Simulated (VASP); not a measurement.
# BaZrO3 (Pm-3m) in VASP: single point with PBEsol

Aim: the single point of BaZrO3 with PBEsol.

Program: VASP 6.6.1. These are calculated values, not measurements. Logs are shortened: lines on timing, memory, paths and dates and some standing lists are left out, and cuts for length are marked.

## Step 1: The cell of the first run

It takes space group Pm-3m (No. 221, cubic). The conventional cell has a = 4.181 Å, b = 4.181 Å, c = 4.181 Å, α = 90.00°, β = 90.00°, γ = 90.00°. Within 3.9 Å of Ba (site symmetry m-3m) lie 12 O at 2.96 Å and 8 Zr at 3.62 Å. Within 2.8 Å of Zr (site symmetry m-3m) lie 6 O at 2.09 Å. O (site symmetry 4/mmm) has 2 Zr at 2.09 Å within 2.8 Å.

## Step 2: Single point, PBEsol

INCAR

```
SYSTEM = BaZrO3
PREC = Accurate
ENCUT = 1340
EDIFF = 1E-6
ISMEAR = 0
SIGMA = 0.02
LREAL = .FALSE.
LASPH = .TRUE.
NELM = 120
ALGO = Normal
ISIF = 2
LWAVE = .FALSE.
LCHARG = .FALSE.
GGA = PS
NBANDS = 28
GGA_COMPAT = .FALSE.
```

KPOINTS

```
regular mesh
0
G
  6 6 6
  0 0 0
```

POSCAR

```
BaZrO3
1.0
    4.1807190589      0.0000000000      0.0000000000
    0.0000000000      4.1807190589      0.0000000000
    0.0000000000      0.0000000000      4.1807190589
Ba Zr O
1 1 3
Direct
    0.0000000000      0.0000000000      0.0000000000
    0.5000000000      0.5000000000      0.5000000000
    0.5000000000      0.5000000000      0.0000000000
    0.0000000000      0.5000000000      0.5000000000
    0.5000000000      0.0000000000      0.5000000000
```

Potentials or basis: VASP PAW PBE potentials, release 64 (Ba_sv, Zr_sv, O_h).

Started as:

```
$ cat potpaw_PBE.64/Ba_sv/POTCAR potpaw_PBE.64/Zr_sv/POTCAR potpaw_PBE.64/O_h/POTCAR > POTCAR
$ mpirun -np 1 vasp_std > vasp.out
```

OUTCAR:

```text
SYSTEM = BaZrO3
   PREC = Accurate
   ENCUT = 1340
   EDIFF = 1E-6
   ISMEAR = 0
   LREAL = .FALSE.
   LASPH = .TRUE.
   NELM = 120
   ISIF = 2
   GGA = PS

 ion  position               nearest neighbor table
   1  0.000  0.000  0.000-   3 2.96   4 2.96   5 2.96   4 2.96   5 2.96   3 2.96   4 2.96   4 2.96
                             3 2.96   5 2.96   5 2.96   3 2.96   2 3.62   2 3.62   2 3.62   2 3.62
   2  0.500  0.500  0.500-   3 2.09   4 2.09   5 2.09   3 2.09   5 2.09   4 2.09   1 3.62   1 3.62
                             1 3.62   1 3.62   1 3.62   1 3.62   1 3.62   1 3.62
   3  0.500  0.500  0.000-   2 2.09   2 2.09   1 2.96   1 2.96   1 2.96   1 2.96
   4  0.000  0.500  0.500-   2 2.09   2 2.09   1 2.96   1 2.96   1 2.96   1 2.96
   5  0.500  0.000  0.500-   2 2.09   2 2.09   1 2.96   1 2.96   1 2.96   1 2.96

  LATTYP: Found a simple cubic cell.
 ALAT       =     4.1807190589

  Lattice vectors:

 A1 = (   4.1807190589,   0.0000000000,   0.0000000000)
 A2 = (   0.0000000000,   4.1807190589,   0.0000000000)
 A3 = (   0.0000000000,   0.0000000000,   4.1807190589)

Analysis of symmetry for initial positions (statically):
=====================================================================
 Subroutine PRICEL returns:
 Original cell was already a primitive cell.

 Routine SETGRP: Setting up the symmetry group for a
 simple cubic supercell.

 Subroutine GETGRP returns: Found 48 space group operations
 (whereof 48 operations were pure point group operations)
 out of a pool of 48 trial point group operations.

The static configuration has the point symmetry O_h .

Analysis of symmetry for dynamics (positions and initial velocities):
=====================================================================
 Subroutine PRICEL returns:
 Original cell was already a primitive cell.

 Routine SETGRP: Setting up the symmetry group for a
 simple cubic supercell.

 Subroutine GETGRP returns: Found 48 space group operations
 (whereof 48 operations were pure point group operations)
 out of a pool of 48 trial point group operations.

The dynamic configuration has the point symmetry O_h .

 Subroutine INISYM returns: Found 48 space group operations
 (whereof 48 operations are pure point group operations),
 and found     1 'primitive' translations

----------------------------------------------------------------------------------------

                                     Primitive cell

  volume of cell :      73.0723

  direct lattice vectors                    reciprocal lattice vectors
     4.180719059  0.000000000  0.000000000     0.239193303  0.000000000  0.000000000
     0.000000000  4.180719059  0.000000000     0.000000000  0.239193303  0.000000000
     0.000000000  0.000000000  4.180719059     0.000000000  0.000000000  0.239193303

  length of vectors
     4.180719059  4.180719059  4.180719059     0.239193303  0.239193303  0.239193303

  position of ions in fractional coordinates (direct lattice)
     0.000000000  0.000000000  0.000000000
     0.500000000  0.500000000  0.500000000
     0.500000000  0.500000000  0.000000000
     0.000000000  0.500000000  0.500000000
     0.500000000  0.000000000  0.500000000

  ion indices of the primitive-cell ions
   primitive index   ion index
                 1           1
                 2           2
                 3           3
                 4           4
                 5           5

----------------------------------------------------------------------------------------

 KPOINTS: regular mesh

Automatic generation of k-mesh.
 Grid dimensions read from file:
 generate k-points for:    6    6    6

 Generating k-lattice:

  Cartesian coordinates                     Fractional coordinates (reciprocal lattice)
     0.039865550  0.000000000  0.000000000     0.166666667  0.000000000  0.000000000
     0.000000000  0.039865550  0.000000000     0.000000000  0.166666667  0.000000000
     0.000000000  0.000000000  0.039865550     0.000000000  0.000000000  0.166666667

  Length of vectors
     0.039865550  0.039865550  0.039865550

  Shift w.r.t. Gamma in fractional coordinates (k-lattice)
     0.000000000  0.000000000  0.000000000

 Subroutine IBZKPT returns following result:
 ===========================================

 Found     20 irreducible k-points:

 Following reciprocal coordinates:
            Coordinates               Weight
  0.000000  0.000000  0.000000      1.000000
  0.166667  0.000000  0.000000      6.000000
  0.333333  0.000000  0.000000      6.000000
  0.500000  0.000000  0.000000      3.000000
  0.166667  0.166667  0.000000     12.000000
  0.333333  0.166667  0.000000     24.000000
[... 12 lines left out ...]
  0.500000  0.500000  0.333333      6.000000
  0.500000  0.500000  0.500000      1.000000
   k-points           NKPTS =     20   k-points in BZ     NKDIM =     20   number of bands    NBANDS=     28
   number of dos      NEDOS =    301   number of ions     NIONS =      5
   total plane-waves  NPLWV = 125000
   dimension x,y,z NGX =    50 NGY =   50 NGZ =   50
   dimension x,y,z NGXF=   100 NGYF=  100 NGZF=  100
   ions per type =               1   1   3
   NGX,Y,Z   is equivalent  to a cutoff of  19.88, 19.88, 19.88 a.u.
   NGXF,Y,Z  is equivalent  to a cutoff of  39.76, 39.76, 39.76 a.u.
 SYSTEM =  BaZrO3
   PREC   = accura    normal or accurate (medium, high low for compatibility)
   ISTART =      0    job   : 0-new  1-cont  2-samecut
   ICHARG =      2    charge: 1-file 2-atom 10-const
   ISPIN  =      1    spin polarized calculation?
   LNONCOLLINEAR =      F non collinear calculations
   LSORBIT =      F    spin-orbit coupling
   LASPH  =      T    aspherical Exc in radial PAW
   ENCUT  = 1340.0 eV  98.49 Ry    9.92 a.u.  12.48 12.48 12.48*2*pi/ulx,y,z
   NELM   =    120;   NELMIN=  2; NELMDL= -5     # of ELM steps
   EDIFF  = 0.1E-05   stopping-criterion for ELM
   LREAL  =      F    real-space projection
   EDIFFG = 0.1E-04   stopping-criterion for IOM
   NSW    =      0    number of steps for IOM
   IBRION =     -1    ionic relax: 0-MD 1-quasi-New 2-CG
   NFREE  =      0    steps in history (QN), initial steepest desc. (CG)
   ISIF   =      2    stress and relaxation
   ISYM   =      2    0-nonsym 1-usesym 2-fastsym
   POTIM  = 0.5000    time-step for ionic-motion
   TEBEG  =    0.0;   TEEND  =   0.0 temperature during run
   PSTRESS=    0.0 pullay stress
   NELECT =      40.0000    total number of electrons
   NUPDOWN=      -1.0000    fix difference up-down
   EMIN   =  10.00;   EMAX   =-10.00  energy-range for DOS
   EFERMI =   0.00;   METHOD = LEGACY
   ISMEAR =     0;   SIGMA  =   0.02  broadening in eV -4-tet -1-fermi 0-gaus
   EFERMI_NEDOS =   21; number of points for ismear=-14 and -15
   IALGO  =     38    algorithm
   IMIX   =      4    mixing-type and parameters
     AMIX     =   0.40;   BMIX     =  1.00
     AMIX_MAG =   1.60;   BMIX_MAG =  1.00
  volume/ion in A,a.u.               =      14.61        98.62
  Fermi-wavevector in a.u.,A,eV,Ry     =   1.339195  2.530712 24.401280  1.793443
  Thomas-Fermi vector in A             =   2.467606
   LORBIT       =      0    0 simple, 1 ext, 2 COOP (PROOUT), +10 PAW based schemes
   GGA     = PS    functional components
   LHFCALC =     F    Hartree Fock is set to
   AEXX    =    0.0000 exact exchange contribution
   IVDW    =     0    specifies the selected vdW correction
   LEPSILON=     F    determine dielectric tensor
   LRPA    =     F    only Hartree local field effects (RPA)
 non-spin polarized calculation
 Gauss-broadening in eV      SIGMA  =   0.02
  energy-cutoff  :     1340.00
  volume of cell :       73.07
 maximum number of plane-waves:      8217
 NGX is ok and might be reduce to    50
   NGX = 25   NGY = 25   NGZ = 25

 number of electron      40.0000000 magnetization

 Free energy of the ion-electron system (eV)
  ---------------------------------------------------
  ext. energy  EPLUGINS =         0.00000000
  ---------------------------------------------------
  free energy    TOTEN  =       -43.64173480 eV

  energy without entropy =      -43.64173480  energy(sigma->0) =      -43.64173480

 E-fermi :   4.2517     XC(G=0): -11.0641

 val. band max:        4.0008004420   @ k =   0.5000   0.5000   0.5000
 cond. band min:       7.1280456672   @ k =   0.0000   0.0000   0.0000
 fundamental gap:      3.1272452252
 Fermi energy:         4.2516619794

 k-point     1 :       0.0000    0.0000    0.0000
  band No.  band energies     occupation
      1     -42.8234      2.00000
      2     -21.2140      2.00000
      3     -21.0446      2.00000
      4     -21.0446      2.00000
      5     -21.0446      2.00000
      6     -12.2970      2.00000
[... 20 lines left out ...]
     27      11.5526      0.00000
     28      11.5526      0.00000

 k-point     2 :       0.1667    0.0000    0.0000
  band No.  band energies     occupation
      1     -42.8226      2.00000
      2     -21.2871      2.00000
      3     -21.0427      2.00000
      4     -21.0427      2.00000
      5     -21.0224      2.00000
      6     -12.3068      2.00000
[... 20 lines left out ...]
     27      11.5539      0.00000
     28      12.2245      0.00000

 k-point     3 :       0.3333    0.0000    0.0000
  band No.  band energies     occupation
      1     -42.8208      2.00000
      2     -21.4181      2.00000
      3     -21.0390      2.00000
      4     -21.0390      2.00000
      5     -20.9873      2.00000
      6     -12.4206      2.00000
[... 20 lines left out ...]
     27      11.6016      0.00000
     28      11.7983      0.00000

 k-point     4 :       0.5000    0.0000    0.0000
  band No.  band energies     occupation
      1     -42.8199      2.00000
      2     -21.4795      2.00000
      3     -21.0371      2.00000
      4     -21.0371      2.00000
      5     -20.9712      2.00000
      6     -12.4843      2.00000
[... 454 lines left out ...]
     27      12.2810      0.00000
     28      12.9933      0.00000

 k-point    19 :       0.5000    0.5000    0.3333
  band No.  band energies     occupation
      1     -42.8138      2.00000
      2     -21.2925      2.00000
      3     -21.2925      2.00000
      4     -21.2278      2.00000
      5     -21.0851      2.00000
      6     -11.3283      2.00000
[... 20 lines left out ...]
     27      12.5521      0.00000
     28      13.3456      0.00000

 k-point    20 :       0.5000    0.5000    0.5000
  band No.  band energies     occupation
      1     -42.8129      2.00000
      2     -21.2899      2.00000
      3     -21.2899      2.00000
      4     -21.2899      2.00000
      5     -21.0754      2.00000
      6     -11.0307      2.00000
[... 20 lines left out ...]
     27      13.2194      0.00000
     28      13.2194      0.00000

------------------------ aborting loop because EDIFF is reached ----------------------------------------

  FORCE on cell =-STRESS in cart. coord.  units (eV):
  Direction    XX          YY          ZZ          XY          YZ          ZX
  --------------------------------------------------------------------------------------
  -------------------------------------------------------------------------------------
  Total        0.4742365      0.4742365      0.4742365      0.0000000     -0.0000000      0.0000000
  in kB       10.3980660     10.3980660     10.3980660      0.0000000     -0.0000000      0.0000000
  external PRESSURE =      10.3980660 kB  Pullay stress =       0.0000000 kB

 VOLUME and BASIS-vectors are now :
 -----------------------------------------------------------------------------
  energy-cutoff  :     1340.00
  volume of cell :       73.07
      direct lattice vectors                 reciprocal lattice vectors
     4.180719059  0.000000000  0.000000000     0.239193303  0.000000000  0.000000000
     0.000000000  4.180719059  0.000000000     0.000000000  0.239193303  0.000000000
     0.000000000  0.000000000  4.180719059     0.000000000  0.000000000  0.239193303

 POSITION                                       TOTAL-FORCE (eV/Angst)
 -----------------------------------------------------------------------------------
      0.00000      0.00000      0.00000         0.000000      0.000000      0.000000
      2.09036      2.09036      2.09036         0.000000      0.000000      0.000000
      2.09036      2.09036      0.00000         0.000000      0.000000      0.000000
      0.00000      2.09036      2.09036         0.000000      0.000000      0.000000
      2.09036      0.00000      2.09036         0.000000      0.000000      0.000000
 -----------------------------------------------------------------------------------
    total drift:                                0.000000     -0.000000      0.000000

  FREE ENERGIE OF THE ION-ELECTRON SYSTEM (eV)
  ---------------------------------------------------
  free  energy   TOTEN  =       -43.6417347990 eV

  energy  without entropy=      -43.6417347990  energy(sigma->0) =      -43.64173480
```

Wall time 3 min (1 thread of Intel Xeon Platinum 8259CL at 2.50GHz (Skylake/Cascade Lake), shared host); peak memory 0.45 GiB.

Results:

```
Free energy            : -43.6417 eV
Pressure               : 1.0 GPa
Band gap on the k mesh : 3.13 eV (least direct gap 3.34 eV)
```

Caveat: the PAW data sets were made with another functional, which shifts forces and pressure a little; spin-orbit coupling is left out, which moves the levels of the heavy elements.
